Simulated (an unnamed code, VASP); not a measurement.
# ScZnC4N4: VASP beside the unnamed code

```
Sc Zn C N
1.0
     6.12630    0.00000    0.00000
     0.00000    6.12630    0.00000
     0.00000    0.00000    6.12630
Sc Zn C N
1 1 4 4
Direct
  0.50000 0.50000 0.50000
  0.00000 0.00000 0.00000
  0.18828 0.18828 0.18828
  0.18828 0.81172 0.81172
  0.81172 0.18828 0.81172
  0.81172 0.81172 0.18828
  0.29874 0.29874 0.29874
  0.29874 0.70126 0.70126
  0.70126 0.29874 0.70126
  0.70126 0.70126 0.29874
```

Alike in both runs: functional PBE; k mesh 4 × 4 × 4; occupations gaussian, width 0.1 eV; collinear spin.

The unnamed code relaxed the structure, and its values are those at the end. VASP's run is a single point on that final structure, the one shown.

|  | VASP | unnamed code |
| --- | --- | --- |
| version | VASP 6.6.1 | unnamed code |
| potentials or method | VASP PAW PBE potentials, release 64 (Sc_sv, Zn, C, N) | scalar-relativistic, plane waves, PAW |
| plane-wave cutoff (eV) | 520 | 420 |
| valence electrons in the cell | 59 | 59 |

|  | VASP | unnamed code | unnamed code less VASP |
| --- | --- | --- | --- |
| gap on the k mesh at the Fermi level (eV) | none | none | - |
| pressure (GPa) | 0.8 | 0.4 | -0.45 |
| rms of the force components (eV/Å) | 0.177 | 0.017 | -0.1599 |
| net moment per atom (μB) | 0.10 | 0.10 | 0.000 |
| size of the moment on the site where the two differ most (μB) | 0.52 | 0.36 | -0.154 |

Site moments also hang on the region over which each program counts them. A gap of «none» marks a metal or a gap that the smearing closes. One of these differences is far larger than is usual between the two programs; its cause wasn't traced.

Noted on VASP's run: the standard files for N, O and F lose accuracy on very short bonds.

Run times:

- unnamed code: 88 s of wall time on 1 thread of an Arm Neoverse V2, started by `dft run input.yaml --threads 1 --pin off --max-ram 2560MiB --backend cpu --events-out ev --progress --plain --runs-dir out`.

Each run was timed once on a host shared with other jobs, which can slow it. The unnamed code's time covers its whole relaxation, of 4 steps. The unnamed code was a development build.
